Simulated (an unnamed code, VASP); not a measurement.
# Two plane-wave programs on Si3Sn

File POSCAR:

```
Si3Sn
1.0
    0.0000000000      3.4258729604      3.4258729604
    3.4258729604      0.0000000000      3.4258729604
    3.4258729604      3.4258729604      0.0000000000
Si Sn
3 1
Direct
    0.5000000000      0.5000000000      0.5000000000
    0.2500000000      0.2500000000      0.2500000000
    0.7500000000      0.7500000000      0.7500000000
    0.0000000000      0.0000000000      0.0000000000
```

File INCAR.step1:

```
SYSTEM = Si3Sn
PREC     = Accurate       ! precision mode
ENCUT    = 550            ! plane-wave cutoff, eV
ISMEAR   = 0              ! smearing method
SIGMA    = 0.1            ! smearing width, eV
LREAL    = .FALSE.        ! projectors in reciprocal space
LASPH    = .TRUE.         ! aspherical terms in the spheres
NELM     = 120            ! most SCF steps
NBANDS   = 21             ! bands
GGA      = PE             ! functional
ALGO     = Normal         ! electronic algorithm
EDIFF    = 1E-5           ! SCF threshold, eV
LWAVE    = .TRUE.         ! write WAVECAR
LCHARG   = .FALSE.        ! write CHGCAR
GGA_COMPAT= .FALSE.
```

INCAR.step2

```
SYSTEM = Si3Sn
PREC     = Accurate       ! precision mode
ENCUT    = 550            ! plane-wave cutoff, eV
EDIFF    = 1E-6           ! SCF threshold, eV
ISMEAR   = 0              ! smearing method
SIGMA    = 0.1            ! smearing width, eV
LREAL    = .FALSE.        ! projectors in reciprocal space
LASPH    = .TRUE.         ! aspherical terms in the spheres
NELM     = 120            ! most SCF steps
ALGO     = Normal         ! electronic algorithm
ISIF     = 2              ! what is computed and relaxed
LWAVE    = .FALSE.        ! write WAVECAR
LCHARG   = .FALSE.        ! write CHGCAR
METAGGA  = R2SCAN         ! meta-GGA
LMIXTAU  = .TRUE.       
NBANDS   = 21             ! bands
ISTART   = 1            
GGA_COMPAT= .FALSE.
```

Contents of KPOINTS:

```
Automatic mesh
0
G
  4 4 4
  0 0 0
```

Input for the unnamed code:

```yaml
crystal:
  lattice:
    - [0.0, 3.4258729604, 3.4258729604]
    - [3.4258729604, 0.0, 3.4258729604]
    - [3.4258729604, 3.4258729604, 0.0]
  atoms:
    - { symbol: Si, position: [0.5, 0.5, 0.5] }
    - { symbol: Si, position: [0.25, 0.25, 0.25] }
    - { symbol: Si, position: [0.75, 0.75, 0.75] }
    - { symbol: Sn, position: [0.0, 0.0, 0.0] }
basis:
  ecutwfc: 500
kpoints:
  mp_grid: { grid: [4, 4, 4] }
hamiltonian:
  xc: r2scan
scf:
  occupations: { method: gaussian, width: 0.1 }
  lower_state_search: "off"
output:
  forces: true
  stress: true
  eigenvalues: true
```

Alike in both runs: task single point; functional r2SCAN; k mesh 4 × 4 × 4; occupations gaussian, width 0.1 eV; no spin polarisation.

|  | VASP | unnamed code |
| --- | --- | --- |
| version | VASP 6.6.1 | unnamed code |
| potentials or method | VASP PAW PBE potentials, release 64 (Si, Sn_d), cutoff 550 eV | scalar-relativistic, plane waves, PAW |
| valence electrons in the cell | 26 | 26 |

VASP gave:

- gap on the k mesh at the Fermi level (eV): none
- pressure (GPa): -6.6

**Question.** Which values does the unnamed code return?

**Answer.** gap on the k mesh at the Fermi level (eV): none; pressure (GPa): -6.7.

VASP's potentials were made for PBE, not for r2SCAN. A gap of «none» marks a metal or a gap that the smearing closes. With one functional, cell and mesh, what is left measures potentials, basis and numerics.

The k mesh is coarse, so the values compare programs but aren't converged.

How long it took:

|  | unnamed code | VASP |
| --- | --- | --- |
| wall time | 4.7 s | not given |
| run on | 1 thread | 1 core |
| processor | Arm Neoverse V2 | AMD EPYC 9R45 (Zen 5) |
| launch command | `dft run input.yaml --threads 1 --pin off --max-ram 2560MiB --backend cpu --events-out ev --progress --plain --runs-dir out` | `mpirun -np 1 vasp_std > vasp.out` |

Each run was timed once on a host shared with other jobs, which can slow it. A run may also have computed things that aren't shown. The unnamed code was a development build.
